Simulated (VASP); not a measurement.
# AlCl2 in VASP: single point with PBEsol

Aim: the single point of AlCl2 with PBEsol.

Program: VASP 6.6.1. These are calculated values, not measurements. Logs are shortened: lines on timing, memory, paths and dates and some standing lists are left out, and cuts for length are marked.

## Step 1: The cell of the first run

The typed cell holds 6 atoms: a = 5.035 Å, b = 5.035 Å, c = 6.321 Å, α = 90.00°, β = 90.00°, γ = 120.00°.

## Step 2: Single point, PBEsol

POSCAR reads:

```
AlCl2
1.0
    5.0351230000      0.0000000000      0.0000000000
   -2.5175620000      4.3605470000      0.0000000000
    0.0000000000      0.0000000000      6.3211130000
Al Cl
2 4
Direct
    0.3333000000      0.6667000000      0.2500000000
    0.6666000000      0.3333000000      0.7500000000
    0.3333000000      0.6667000000      0.7500000000
    0.6666000000      0.3333000000      0.2500000000
    0.0000000000      0.0000000000      0.0000000000
    0.0000000000      0.0000000000      0.5000000000
```

INCAR.step1 reads:

```
SYSTEM = AlCl2
  PREC = Accurate
  ENCUT = 400
  EDIFF = 1E-6
  ISMEAR = -1
  SIGMA = 0.1
  LREAL = .FALSE.
  LASPH = .TRUE.
  NELM = 120
  ALGO = Normal
  ISIF = 2
  LWAVE = .FALSE.
  LCHARG = .TRUE.
  GGA = PS
  NBANDS = 26
  GGA_COMPAT = .FALSE.
  NEDOS = 2001
  LORBIT = 11
```

KPOINTS.step1 reads:

```
regular mesh
0
G
  8 8 6
  0 0 0
```

INCAR.step2 reads:

```
SYSTEM = AlCl2
  PREC = Accurate
  ENCUT = 400
  EDIFF = 1E-6
  ISMEAR = -5
  SIGMA = 0.1
  LREAL = .FALSE.
  LASPH = .TRUE.
  NELM = 120
  ALGO = Normal
  ISIF = 2
  LWAVE = .FALSE.
  LCHARG = .FALSE.
  GGA = PS
  LORBIT = 11
  NEDOS = 1001
  ICHARG = 11
  GGA_COMPAT = .FALSE.
```

KPOINTS.step2 reads:

```
regular mesh
0
G
  12 12 9
  0 0 0
```

Potentials or basis: VASP PAW PBE potentials, release 64 (Al, Cl).

On the command line:

```
$ cat potpaw_PBE.64/Al/POTCAR potpaw_PBE.64/Cl/POTCAR > POTCAR
$ cp INCAR.step1 INCAR
$ cp KPOINTS.step1 KPOINTS
$ mpirun -np 1 vasp_std > vasp.out
$ cp INCAR.step2 INCAR
$ cp KPOINTS.step2 KPOINTS
$ mpirun -np 1 vasp_std > vasp.out
```

OUTCAR:

```text
SYSTEM = AlCl2
   PREC = Accurate
   ENCUT = 400
   EDIFF = 1E-6
   ISMEAR = -5
   LREAL = .FALSE.
   LASPH = .TRUE.
   NELM = 120
   ISIF = 2
   GGA = PS
   LORBIT = 11
   ICHARG = 11

 ion  position               nearest neighbor table
   1  0.333  0.667  0.250-   4 2.91   4 2.91   4 2.91
   2  0.667  0.333  0.750-   3 2.91   3 2.91   3 2.91
   3  0.333  0.667  0.750-   2 2.91   2 2.91   2 2.91
   4  0.667  0.333  0.250-   1 2.91   1 2.91   1 2.91
   5  0.000  0.000  0.000-
   6  0.000  0.000  0.500-

  LATTYP: Found a hexagonal cell.
 ALAT       =     5.0351230000
 C/A-ratio  =     1.2554038898

  Lattice vectors:

 A1 = (   5.0351230000,   0.0000000000,   0.0000000000)
 A2 = (  -2.5175620000,   4.3605470000,   0.0000000000)
 A3 = (   0.0000000000,   0.0000000000,   6.3211130000)

Analysis of symmetry for initial positions (statically):
=====================================================================
 Subroutine PRICEL returns:
 Original cell was already a primitive cell.

 Routine SETGRP: Setting up the symmetry group for a
 hexagonal supercell.

 Subroutine GETGRP returns: Found  4 space group operations
 (whereof  2 operations were pure point group operations)
 out of a pool of 24 trial point group operations.

The static configuration has the point symmetry C_2 .
 The point group associated with its full space group is C_2v.

Analysis of symmetry for dynamics (positions and initial velocities):
=====================================================================
 Subroutine PRICEL returns:
 Original cell was already a primitive cell.

 Routine SETGRP: Setting up the symmetry group for a
 hexagonal supercell.

 Subroutine GETGRP returns: Found  4 space group operations
 (whereof  2 operations were pure point group operations)
 out of a pool of 24 trial point group operations.

The dynamic configuration has the point symmetry C_2 .
 The point group associated with its full space group is C_2v.

 Subroutine INISYM returns: Found  4 space group operations
 (whereof  2 operations are pure point group operations),
 and found     1 'primitive' translations

----------------------------------------------------------------------------------------

                                     Primitive cell

  volume of cell :     138.7857

  direct lattice vectors                    reciprocal lattice vectors
     5.035123000  0.000000000  0.000000000     0.198604880  0.114664536  0.000000000
    -2.517562000  4.360547000  0.000000000     0.000000000  0.229329027  0.000000000
     0.000000000  0.000000000  6.321113000     0.000000000  0.000000000  0.158199988

  length of vectors
     5.035123000  5.035125476  6.321113000     0.229329140  0.229329027  0.158199988

  position of ions in fractional coordinates (direct lattice)
     0.333300000  0.666700000  0.250000000
     0.666600000  0.333300000  0.750000000
     0.333300000  0.666700000  0.750000000
     0.666600000  0.333300000  0.250000000
     0.000000000  0.000000000  0.000000000
     0.000000000  0.000000000  0.500000000

  ion indices of the primitive-cell ions
   primitive index   ion index
                 1           1
                 2           2
                 3           3
                 4           4
                 5           5
                 6           6

----------------------------------------------------------------------------------------

 KPOINTS: regular mesh

Automatic generation of k-mesh.
 Grid dimensions read from file:
 generate k-points for:   12   12    9

 Generating k-lattice:

  Cartesian coordinates                     Fractional coordinates (reciprocal lattice)
     0.016550407  0.009555378  0.000000000     0.083333333  0.000000000  0.000000000
     0.000000000  0.019110752  0.000000000     0.000000000  0.083333333  0.000000000
     0.000000000  0.000000000  0.017577776     0.000000000  0.000000000  0.111111111

  Length of vectors
     0.019110762  0.019110752  0.017577776

  Shift w.r.t. Gamma in fractional coordinates (k-lattice)
     0.000000000  0.000000000  0.000000000

 TETIRR: Found   3150 inequivalent tetrahedra from     7776

 Subroutine IBZKPT returns following result:
 ===========================================

 Found    215 irreducible k-points:

 Following reciprocal coordinates:
            Coordinates               Weight
  0.000000  0.000000  0.000000      1.000000
  0.083333 -0.000000  0.000000      4.000000
  0.000000  0.083333  0.000000      2.000000
  0.166667  0.000000  0.000000      4.000000
  0.000000  0.166667  0.000000      2.000000
  0.250000 -0.000000  0.000000      4.000000
[... 16 lines left out ...]
 -0.083333  0.416667  0.000000      4.000000
 -0.416667  0.333333  0.000000      4.000000
 [... further k-points ...]
   k-points           NKPTS =    215   k-points in BZ     NKDIM =    215   number of bands    NBANDS=     21
   number of dos      NEDOS =   1001   number of ions     NIONS =      6
   total plane-waves  NPLWV =  54432
   dimension x,y,z NGX =    36 NGY =   36 NGZ =   42
   dimension x,y,z NGXF=    72 NGYF=   72 NGZF=   84
   ions per type =               2   4
   NGX,Y,Z   is equivalent  to a cutoff of  11.89, 11.89, 11.05 a.u.
   NGXF,Y,Z  is equivalent  to a cutoff of  23.77, 23.77, 22.09 a.u.
 SYSTEM =  AlCl2
   PREC   = accura    normal or accurate (medium, high low for compatibility)
   ISTART =      0    job   : 0-new  1-cont  2-samecut
   ICHARG =     11    charge: 1-file 2-atom 10-const
   ISPIN  =      1    spin polarized calculation?
   LNONCOLLINEAR =      F non collinear calculations
   LSORBIT =      F    spin-orbit coupling
   LASPH  =      T    aspherical Exc in radial PAW
   ENCUT  =  400.0 eV  29.40 Ry    5.42 a.u.   8.21  8.21 10.31*2*pi/ulx,y,z
   NELM   =    120;   NELMIN=  2; NELMDL=  0     # of ELM steps
   EDIFF  = 0.1E-05   stopping-criterion for ELM
   LREAL  =      F    real-space projection
   EDIFFG = 0.1E-04   stopping-criterion for IOM
   NSW    =      0    number of steps for IOM
   IBRION =     -1    ionic relax: 0-MD 1-quasi-New 2-CG
   NFREE  =      0    steps in history (QN), initial steepest desc. (CG)
   ISIF   =      2    stress and relaxation
   ISYM   =      2    0-nonsym 1-usesym 2-fastsym
   POTIM  = 0.5000    time-step for ionic-motion
   TEBEG  =    0.0;   TEEND  =   0.0 temperature during run
   PSTRESS=    0.0 pullay stress
   NELECT =      34.0000    total number of electrons
   NUPDOWN=      -1.0000    fix difference up-down
   EMIN   =  10.00;   EMAX   =-10.00  energy-range for DOS
   EFERMI =   0.00;   METHOD = LEGACY
   ISMEAR =    -5;   SIGMA  =   0.10  broadening in eV -4-tet -1-fermi 0-gaus
   EFERMI_NEDOS =   21; number of points for ismear=-14 and -15
   IALGO  =     38    algorithm
   IMIX   =      4    mixing-type and parameters
     AMIX     =   0.40;   BMIX     =  1.00
     AMIX_MAG =   1.60;   BMIX_MAG =  1.00
  volume/ion in A,a.u.               =      23.13       156.10
  Fermi-wavevector in a.u.,A,eV,Ry     =   1.024361  1.935761 14.276797  1.049315
  Thomas-Fermi vector in A             =   2.158144
   LORBIT       =     11    0 simple, 1 ext, 2 COOP (PROOUT), +10 PAW based schemes
   GGA     = PS    functional components
   LHFCALC =     F    Hartree Fock is set to
   AEXX    =    0.0000 exact exchange contribution
   IVDW    =     0    specifies the selected vdW correction
   LEPSILON=     F    determine dielectric tensor
   LRPA    =     F    only Hartree local field effects (RPA)
 non-spin polarized calculation
 Fermi weights with tetrahedron method with Bloechl corrections
  energy-cutoff  :      400.00
  volume of cell :      138.79
 maximum number of plane-waves:      2547
 NGX is ok and might be reduce to    36

 number of electron      34.0000005 magnetization

 Free energy of the ion-electron system (eV)
  ---------------------------------------------------
  ext. energy  EPLUGINS =         0.00000000
  ---------------------------------------------------
  free energy    TOTEN  =       -17.76333977 eV

  energy without entropy =      -17.76333977  energy(sigma->0) =      -17.76333977

 E-fermi :   2.7304     XC(G=0):  -9.2058

 val. band max:        2.7334153479   @ k =   0.0000   0.2500   0.4444
 cond. band min:       2.6678227142   @ k =   0.3333   0.3333   0.2222
 fundamental gap:     -0.0655926337
 Fermi energy:         2.7304200072

 k-point     1 :       0.0000    0.0000    0.0000
  band No.  band energies     occupation
      1     -12.4129      2.00000
      2     -11.8868      2.00000
      3     -10.7880      2.00000
      4     -10.6124      2.00000
      5      -1.1593      2.00000
      6      -1.0948      2.00000
[... 13 lines left out ...]
     20       5.9187      0.00000
     21       7.3343      0.00000

 k-point     2 :       0.0833   -0.0000    0.0000
  band No.  band energies     occupation
      1     -12.3949      2.00000
      2     -11.8870      2.00000
      3     -10.8066      2.00000
      4     -10.6097      2.00000
      5      -1.4215      2.00000
      6      -1.1321      2.00000
[... 13 lines left out ...]
     20       6.0578      0.00000
     21       7.3318      0.00000
[... 487 lines left out ...]
      5      -2.4184      2.00000
      6      -1.8919      2.00000
[... 13 lines left out ...]
     20       7.0079      0.00000
     21       7.1328      0.00000

 k-point    24 :      -0.4167    0.3333    0.0000
  band No.  band energies     occupation
      1     -12.1086      2.00000
      2     -11.9159      2.00000
      3     -11.0727      2.00000
      4     -10.5767      2.00000
      5      -2.4180      2.00000
      6      -1.8920      2.00000
[... 13 lines left out ...]
     20       7.0078      0.00000
     21       7.1330      0.00000

 [... further k-points ...]

------------------------ aborting loop because EDIFF is reached ----------------------------------------

  FORCE on cell =-STRESS in cart. coord.  units (eV):
  Direction    XX          YY          ZZ          XY          YZ          ZX
  --------------------------------------------------------------------------------------
  -------------------------------------------------------------------------------------
  Total       -7.0413856     -7.0490808     -2.8689569      0.0000008      0.0000000      0.0000000
  in kB      -81.2875621    -81.3763976    -33.1199749      0.0000093      0.0000000      0.0000000
  external PRESSURE =     -65.2613115 kB  Pullay stress =       0.0000000 kB

 VOLUME and BASIS-vectors are now :
 -----------------------------------------------------------------------------
  energy-cutoff  :      400.00
  volume of cell :      138.79
      direct lattice vectors                 reciprocal lattice vectors
     5.035123000  0.000000000  0.000000000     0.198604880  0.114664536  0.000000000
    -2.517562000  4.360547000  0.000000000     0.000000000  0.229329027  0.000000000
     0.000000000  0.000000000  6.321113000     0.000000000  0.000000000  0.158199988

 POSITION                                       TOTAL-FORCE (eV/Angst)
 -----------------------------------------------------------------------------------
     -0.00025      2.90718      1.58028        -0.000580      0.000132     -0.000000
      2.51731      1.45337      4.74083        -0.000580     -0.000132     -0.000000
     -0.00025      2.90718      4.74083         0.000527      0.000534     -0.000000
      2.51731      1.45337      1.58028         0.000527     -0.000534      0.000000
      0.00000      0.00000      0.00000         0.000052      0.000000     -0.000000
      0.00000      0.00000      3.16056         0.000052      0.000000     -0.000000
 -----------------------------------------------------------------------------------
    total drift:                                0.000009      0.000000      0.000000

  FREE ENERGIE OF THE ION-ELECTRON SYSTEM (eV)
  ---------------------------------------------------
  free  energy   TOTEN  =       -17.7633397712 eV

  energy  without entropy=      -17.7633397712  energy(sigma->0) =      -17.76333977

 total charge

# of ion       s       p       d       tot
------------------------------------------
    1        0.499   0.094   0.000   0.593
    2        0.499   0.094   0.000   0.593
    3        1.607   3.372   0.000   4.980
    4        1.607   3.372   0.000   4.980
    5        1.603   3.443   0.000   5.046
    6        1.603   3.443   0.000   5.046
--------------------------------------------------
tot          7.420  13.818   0.000  21.238
```

Run time: 11 min. Hardware: 1 thread of Oxide Virtual Turin-like, shared host; peak memory 0.4 GiB.

Results:

| Item | Value |
| --- | --- |
| Valence electrons inside the program's atomic spheres | Al 0.59; Cl 4.98, 5.05 (each value once) |

Caveat: the PAW data sets were made with another functional, which shifts forces and pressure a little.
